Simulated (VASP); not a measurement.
# ZrC (CsCl type) (Pm-3m) in VASP: notebook

ZrC (CsCl type) is run at these levels: PBEsol; tasks: single point.

All numbers are computed with VASP 6.6.1; they aren't measurements. Logs are shortened: lines on timing, memory, paths and dates and some standing lists are left out, and cuts for length are marked.

**1. The cell of the first run**

Symmetry: Pm-3m, No. 221, cubic system. The conventional cell has a = 2.717 Å, b = 2.717 Å, c = 2.717 Å, α = 90.00°, β = 90.00°, γ = 90.00°. Within 3.1 Å of Zr (site symmetry m-3m) lie 8 C at 2.35 Å and 6 Zr at 2.72 Å. Within 3.1 Å of C (site symmetry m-3m) lie 8 Zr at 2.35 Å and 6 C at 2.72 Å.

**2. Single point, PBEsol**

Contents of INCAR:

```
  PREC = Accurate
  ENCUT = 600
  EDIFF = 1E-6
  ISMEAR = -1
  SIGMA = 0.05
  LREAL = False
  LASPH = True
  NELM = 120
  ALGO = Normal
  ISIF = 2
  LWAVE = False
  LCHARG = True
  GGA = PS
  LELF = True
  LVHAR = True
  NBANDS = 15
  GGA_COMPAT = False
```

Contents of KPOINTS:

```
Automatic mesh
0
Gamma
  14 14 14
```

Contents of POSCAR:

```
ZrC
1.0
    2.7165715489      0.0000000000      0.0000000000
    0.0000000000      2.7165715489      0.0000000000
    0.0000000000      0.0000000000      2.7165715489
Zr C
1 1
Direct
    0.0000000000      0.0000000000      0.0000000000
    0.5000000000      0.5000000000      0.5000000000
```

Potentials or basis: VASP PAW PBE potentials, release 64 (Zr_sv, C).

On the command line:

```bash
$ cat potpaw_PBE.64/Zr_sv/POTCAR potpaw_PBE.64/C/POTCAR > POTCAR
$ mpirun -np 1 vasp_std > vasp.out
```

OUTCAR:

```text
PREC = Accurate
   ENCUT = 600
   EDIFF = 1E-6
   ISMEAR = -1
   LREAL = False
   LASPH = True
   NELM = 120
   ISIF = 2
   GGA = PS

 ion  position               nearest neighbor table
   1  0.000  0.000  0.000-   2 2.35   2 2.35   2 2.35   2 2.35   2 2.35   2 2.35   2 2.35   2 2.35

   2  0.500  0.500  0.500-   1 2.35   1 2.35   1 2.35   1 2.35   1 2.35   1 2.35   1 2.35   1 2.35

  LATTYP: Found a simple cubic cell.
 ALAT       =     2.7165715489

  Lattice vectors:

 A1 = (   2.7165715489,   0.0000000000,   0.0000000000)
 A2 = (   0.0000000000,   2.7165715489,   0.0000000000)
 A3 = (   0.0000000000,   0.0000000000,   2.7165715489)

Analysis of symmetry for initial positions (statically):
=====================================================================
 Subroutine PRICEL returns:
 Original cell was already a primitive cell.

 Routine SETGRP: Setting up the symmetry group for a
 simple cubic supercell.

 Subroutine GETGRP returns: Found 48 space group operations
 (whereof 48 operations were pure point group operations)
 out of a pool of 48 trial point group operations.

The static configuration has the point symmetry O_h .

Analysis of symmetry for dynamics (positions and initial velocities):
=====================================================================
 Subroutine PRICEL returns:
 Original cell was already a primitive cell.

 Routine SETGRP: Setting up the symmetry group for a
 simple cubic supercell.

 Subroutine GETGRP returns: Found 48 space group operations
 (whereof 48 operations were pure point group operations)
 out of a pool of 48 trial point group operations.

The dynamic configuration has the point symmetry O_h .

 Subroutine INISYM returns: Found 48 space group operations
 (whereof 48 operations are pure point group operations),
 and found     1 'primitive' translations

----------------------------------------------------------------------------------------

                                     Primitive cell

  volume of cell :      20.0476

  direct lattice vectors                    reciprocal lattice vectors
     2.716571549  0.000000000  0.000000000     0.368111048  0.000000000  0.000000000
     0.000000000  2.716571549  0.000000000     0.000000000  0.368111048  0.000000000
     0.000000000  0.000000000  2.716571549     0.000000000  0.000000000  0.368111048

  length of vectors
     2.716571549  2.716571549  2.716571549     0.368111048  0.368111048  0.368111048

  position of ions in fractional coordinates (direct lattice)
     0.000000000  0.000000000  0.000000000
     0.500000000  0.500000000  0.500000000

  ion indices of the primitive-cell ions
   primitive index   ion index
                 1           1
                 2           2

----------------------------------------------------------------------------------------

 KPOINTS: Automatic mesh

Automatic generation of k-mesh.
 Grid dimensions read from file:
 generate k-points for:   14   14   14

 Generating k-lattice:

  Cartesian coordinates                     Fractional coordinates (reciprocal lattice)
     0.026293646  0.000000000  0.000000000     0.071428571  0.000000000  0.000000000
     0.000000000  0.026293646  0.000000000     0.000000000  0.071428571  0.000000000
     0.000000000  0.000000000  0.026293646     0.000000000  0.000000000  0.071428571

  Length of vectors
     0.026293646  0.026293646  0.026293646

  Shift w.r.t. Gamma in fractional coordinates (k-lattice)
     0.000000000  0.000000000  0.000000000

 Subroutine IBZKPT returns following result:
 ===========================================

 Found    120 irreducible k-points:

 Following reciprocal coordinates:
            Coordinates               Weight
  0.000000  0.000000  0.000000      1.000000
  0.071429  0.000000  0.000000      6.000000
  0.142857  0.000000  0.000000      6.000000
  0.214286  0.000000  0.000000      6.000000
  0.285714  0.000000  0.000000      6.000000
  0.357143  0.000000  0.000000      6.000000
[... 16 lines left out ...]
  0.285714  0.214286  0.000000     24.000000
  0.357143  0.214286  0.000000     24.000000
 [... further k-points ...]
   k-points           NKPTS =    120   k-points in BZ     NKDIM =    120   number of bands    NBANDS=     15
   number of dos      NEDOS =    301   number of ions     NIONS =      2
   total plane-waves  NPLWV =  13824
   dimension x,y,z NGX =    24 NGY =   24 NGZ =   24
   dimension x,y,z NGXF=    48 NGYF=   48 NGZF=   48
   ions per type =               1   1
   NGX,Y,Z   is equivalent  to a cutoff of  14.69, 14.69, 14.69 a.u.
   NGXF,Y,Z  is equivalent  to a cutoff of  29.37, 29.37, 29.37 a.u.
 SYSTEM =  unknown system
   PREC   = accura    normal or accurate (medium, high low for compatibility)
   ISTART =      0    job   : 0-new  1-cont  2-samecut
   ICHARG =      2    charge: 1-file 2-atom 10-const
   ISPIN  =      1    spin polarized calculation?
   LNONCOLLINEAR =      F non collinear calculations
   LSORBIT =      F    spin-orbit coupling
   LASPH  =      T    aspherical Exc in radial PAW
   ENCUT  =  600.0 eV  44.10 Ry    6.64 a.u.   5.43  5.43  5.43*2*pi/ulx,y,z
   NELM   =    120;   NELMIN=  2; NELMDL= -5     # of ELM steps
   EDIFF  = 0.1E-05   stopping-criterion for ELM
   LREAL  =      F    real-space projection
   EDIFFG = 0.1E-04   stopping-criterion for IOM
   NSW    =      0    number of steps for IOM
   IBRION =     -1    ionic relax: 0-MD 1-quasi-New 2-CG
   NFREE  =      0    steps in history (QN), initial steepest desc. (CG)
   ISIF   =      2    stress and relaxation
   ISYM   =      2    0-nonsym 1-usesym 2-fastsym
   POTIM  = 0.5000    time-step for ionic-motion
   TEBEG  =    0.0;   TEEND  =   0.0 temperature during run
   PSTRESS=    0.0 pullay stress
   NELECT =      16.0000    total number of electrons
   NUPDOWN=      -1.0000    fix difference up-down
   EMIN   =  10.00;   EMAX   =-10.00  energy-range for DOS
   EFERMI =   0.00;   METHOD = LEGACY
   ISMEAR =    -1;   SIGMA  =   0.05  broadening in eV -4-tet -1-fermi 0-gaus
   EFERMI_NEDOS =   21; number of points for ismear=-14 and -15
   IALGO  =     38    algorithm
   IMIX   =      4    mixing-type and parameters
     AMIX     =   0.40;   BMIX     =  1.00
     AMIX_MAG =   1.60;   BMIX_MAG =  1.00
  volume/ion in A,a.u.               =      10.02        67.64
  Fermi-wavevector in a.u.,A,eV,Ry     =   1.518543  2.869630 31.374653  2.305972
  Thomas-Fermi vector in A             =   2.627649
   LORBIT       =      0    0 simple, 1 ext, 2 COOP (PROOUT), +10 PAW based schemes
   GGA     = PS    functional components
   LHFCALC =     F    Hartree Fock is set to
   AEXX    =    0.0000 exact exchange contribution
   IVDW    =     0    specifies the selected vdW correction
   LEPSILON=     F    determine dielectric tensor
   LRPA    =     F    only Hartree local field effects (RPA)
 non-spin polarized calculation
  energy-cutoff  :      600.00
  volume of cell :       20.05
 maximum number of plane-waves:       691
 NGX is ok and might be reduce to    24

 number of electron      16.0000000 magnetization

 Free energy of the ion-electron system (eV)
  ---------------------------------------------------
  ext. energy  EPLUGINS =         0.00000000
  ---------------------------------------------------
  free energy    TOTEN  =       -17.53137757 eV

  energy without entropy =      -17.51598023  energy(sigma->0) =      -17.52367890

 E-fermi :  13.2565     XC(G=0): -13.7077

 val. band max:       13.2493200531   @ k =   0.3571   0.2143   0.0000
 cond. band min:      13.2565500729   @ k =   0.5000   0.5000   0.1429
 fundamental gap:      0.0072300198
 Fermi energy:        13.2565414933

 k-point     1 :       0.0000    0.0000    0.0000
  band No.  band energies     occupation
      1     -34.9477      2.00000
      2     -11.9953      2.00000
      3     -11.9953      2.00000
      4     -11.9953      2.00000
      5       0.5467      2.00000
      6      10.4986      2.00000
      7      10.4986      2.00000
      8      14.7713      0.00000
      9      14.7713      0.00000
     10      14.7713      0.00000
     11      19.8964      0.00000
     12      19.8964      0.00000
     13      19.8964      0.00000
     14      25.1359      0.00000
     15      32.2728      0.00000

 k-point     2 :       0.0714    0.0000    0.0000
  band No.  band energies     occupation
      1     -34.9320      2.00000
      2     -12.1386      2.00000
      3     -11.9823      2.00000
      4     -11.9823      2.00000
      5       0.6931      2.00000
      6      10.5560      2.00000
      7      10.5632      2.00000
      8      14.5618      0.00000
      9      14.5618      0.00000
     10      14.7016      0.00000
     11      19.9275      0.00000
     12      20.0612      0.00000
     13      20.0612      0.00000
     14      25.3298      0.00000
     15      30.8796      0.00000

 k-point     3 :       0.1429    0.0000    0.0000
  band No.  band energies     occupation
      1     -34.8876      2.00000
      2     -12.5237      2.00000
      3     -11.9457      2.00000
      4     -11.9457      2.00000
      5       1.1011      2.00000
      6      10.5598      2.00000
      7      10.7224      2.00000
      8      14.0313      0.00000
      9      14.0313      0.00000
     10      14.7656      0.00000
     11      20.0161      0.00000
     12      20.4850      0.00000
     13      20.4850      0.00000
     14      25.7995      0.00000
     15      28.8501      0.00000
[... 343 lines left out ...]
 k-point    23 :       0.2857    0.2143    0.0000
  band No.  band energies     occupation
      1     -34.6279      2.00000
      2     -13.4223      2.00000
      3     -12.7953      2.00000
      4     -11.7402      2.00000
      5       2.8708      2.00000
      6       9.1210      2.00000
      7      11.2547      2.00000
      8      13.0147      1.98425
      9      13.2880      0.69568
     10      17.5418      0.00000
     11      17.9963      0.00000
     12      20.4621      0.00000
     13      21.9435      0.00000
     14      26.4037      0.00000
     15      28.7584      0.00000

 k-point    24 :       0.3571    0.2143    0.0000
  band No.  band energies     occupation
      1     -34.5619      2.00000
      2     -13.8560      2.00000
      3     -12.7211      2.00000
      4     -11.6892      2.00000
      5       3.2169      2.00000
      6       8.6063      2.00000
      7      11.2783      2.00000
      8      12.7700      1.99988
      9      13.2493      1.07209
     10      18.0801      0.00000
     11      18.8495      0.00000
     12      20.7621      0.00000
     13      21.4831      0.00000
     14      26.1189      0.00000
     15      28.0001      0.00000

 [... further k-points ...]

------------------------ aborting loop because EDIFF is reached ----------------------------------------

  FORCE on cell =-STRESS in cart. coord.  units (eV):
  Direction    XX          YY          ZZ          XY          YZ          ZX
  --------------------------------------------------------------------------------------
  -------------------------------------------------------------------------------------
  Total        7.0848981      7.0848981      7.0848981      0.0000000      0.0000000     -0.0000000
  in kB      566.2141838    566.2141838    566.2141838      0.0000000      0.0000000     -0.0000000
  external PRESSURE =     566.2141838 kB  Pullay stress =       0.0000000 kB

 VOLUME and BASIS-vectors are now :
 -----------------------------------------------------------------------------
  energy-cutoff  :      600.00
  volume of cell :       20.05
      direct lattice vectors                 reciprocal lattice vectors
     2.716571549  0.000000000  0.000000000     0.368111048  0.000000000  0.000000000
     0.000000000  2.716571549  0.000000000     0.000000000  0.368111048  0.000000000
     0.000000000  0.000000000  2.716571549     0.000000000  0.000000000  0.368111048

 POSITION                                       TOTAL-FORCE (eV/Angst)
 -----------------------------------------------------------------------------------
      0.00000      0.00000      0.00000         0.000000      0.000000      0.000000
      1.35829      1.35829      1.35829         0.000000      0.000000      0.000000
 -----------------------------------------------------------------------------------
    total drift:                                0.000000      0.000000      0.000000

  FREE ENERGIE OF THE ION-ELECTRON SYSTEM (eV)
  ---------------------------------------------------
  free  energy   TOTEN  =       -17.5313775693 eV

  energy  without entropy=      -17.5159802271  energy(sigma->0) =      -17.52367890
```

Wall time 45 s (1 thread of Intel Xeon 8259CL, shared host); peak memory 0.17 GiB.

What came out:

```yaml
Free_energy: -17.5314 eV
Pressure: 56.6 GPa
Band_gap_on_the_k_mesh: zero (bands 8 and 9 overlap by 2.92 eV)
```

Levels at points of the mesh, in eV from the Fermi level:
```
           k point  band 4  band 5  band 6  band 7  band 8  band 9  band 10  band 11  band 12  band 13
(0.00, 0.00, 0.00)  -25.25  -12.71   -2.76   -2.76    1.51    1.51     1.51     6.64     6.64     6.64
(0.50, 0.00, 0.00)  -24.98   -8.87   -6.44   -1.52   -1.52   -1.33     7.33     7.73     9.62     9.62
(0.50, 0.50, 0.00)  -24.76  -11.08   -2.16   -2.16   -0.63    2.06     3.07     3.07     6.01     9.78
(0.50, 0.50, 0.50)  -26.74   -7.25   -6.84   -6.84   -6.84   10.11    10.11    11.06    11.06    11.06
```

Caveat: the cell stands under pressure; the PAW data sets were made with another functional, which shifts forces and pressure a little.

**3. Single point, PBEsol**

Contents of INCAR:

```
SYSTEM = ZrC
ALGO = Normal ; EDIFF = 1E-6
ENCUT = 600 ; GGA = PS
GGA_COMPAT = .False. ; ISIF = 2
ISMEAR = -1 ; LASPH = .True.
LCHARG = .True. ; LELF = .True.
LREAL = .False. ; LVHAR = .True.
LWAVE = .False. ; NBANDS = 15
NELM = 120 ; PREC = Accurate
SIGMA = 0.05
```

Contents of KPOINTS:

```
k-points
0
Gamma
  14 14 14
  0 0 0
```

Contents of POSCAR:

```
ZrC
1.0
    2.7167686715      0.0000000000      0.0000000000
    0.0000000000      2.7167686715      0.0000000000
    0.0000000000      0.0000000000      2.7167686715
Zr C
1 1
Direct
    0.0000000000      0.0000000000      0.0000000000
    0.5000000000      0.5000000000      0.5000000000
```

Potentials or basis: VASP PAW PBE potentials, release 64 (Zr_sv, C).

On the command line:

```bash
$ cat potpaw_PBE.64/Zr_sv/POTCAR potpaw_PBE.64/C/POTCAR > POTCAR
$ mpirun -np 1 vasp_std > vasp.out
```

Wall time 46 s (1 thread of Intel Xeon 8259CL, shared host); peak memory 0.17 GiB.

It converged, with:

* Free energy: -17.5329 eV
* Pressure: 56.5 GPa
* Band gap on the k mesh: zero (bands 8 and 9 overlap by 2.92 eV)

Levels at points of the mesh, in eV from the Fermi level:
```
           k point  band 4  band 5  band 6  band 7  band 8  band 9  band 10  band 11  band 12  band 13
(0.00, 0.00, 0.00)  -25.25  -12.71   -2.76   -2.76    1.51    1.51     1.51     6.64     6.64     6.64
(0.50, 0.00, 0.00)  -24.98   -8.87   -6.44   -1.52   -1.52   -1.33     7.33     7.73     9.61     9.61
(0.50, 0.50, 0.00)  -24.76  -11.08   -2.16   -2.16   -0.63    2.06     3.07     3.07     6.01     9.77
(0.50, 0.50, 0.50)  -26.74   -7.25   -6.84   -6.84   -6.84   10.11    10.11    11.05    11.05    11.05
```

Caveat: the cell stands under pressure; the PAW data sets were made with another functional, which shifts forces and pressure a little.
